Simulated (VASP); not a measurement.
Runs of VASP 6.6.1 on PbS2. The structure is that of space group I4/mcm (No. 140), or close to it. The cells are those of the table. 

| cell | gap on the mesh (eV) | pressure (GPa) | largest force (eV/Å) |
| --- | --- | --- | --- |
| a = 5.682 Å, angles 115.5, 115.5, 98.1°, 6 atoms | none | -1.2 | 0.37 |
| a = 5.909 Å, angles 115.5, 115.5, 98.1°, 6 atoms | (b) | (c) | 0.39 |
| a = 5.760 Å, angles 115.5, 115.5, 98.1°, 6 atoms | 0.07 | (a) | 0.08 |
| a = 5.519 Å, angles 115.5, 115.5, 98.1°, 6 atoms | none | 5.9 | 1.08 |
| a = 5.835 Å, angles 115.5, 115.5, 98.1°, 6 atoms | 0.14 | -5.7 | 0.17 |
| a = 5.602 Å, angles 115.5, 115.5, 98.1°, 6 atoms | none | 1.9 | 0.70 |

Alike in all rows: task single point; level LDA; potentials or basis VASP PAW LDA potentials, release 64 (Pb_d, S); no spin polarisation; k mesh 6 × 6 × 6; cutoff (eV) 520; smearing fermi-dirac 0.1 eV.

**Question.** Fill in the values left out.

**Answer.** (a) -3.7; (b) 0.20; (c) -7.2.

Caveats: spin-orbit coupling is left out, which moves the levels of the heavy elements; semilocal functionals underestimate gaps, and a narrow one can read as zero (at least some runs); the cell stands under tension (at least some runs); the cell stands under pressure (at least some runs); forces of over 1 eV/Å act on the atoms, so gaps and moduli don't describe the material at rest (at least some runs).

A k mesh can miss the band edges, and the runs leave out spin-orbit coupling on Pb.

A gap of «none» marks levels without a gap at the run's occupations.

Timing: 6 timed runs behind this (LDA single point; inputs of 6 atoms) needed 1.7 to 3.4 min of wall time each (median 2.2 min), on one MPI rank of Intel Xeon 8481C. Launch command: `mpirun -np 1 vasp_std > vasp.out`. The hosts were shared, so the times are rough.
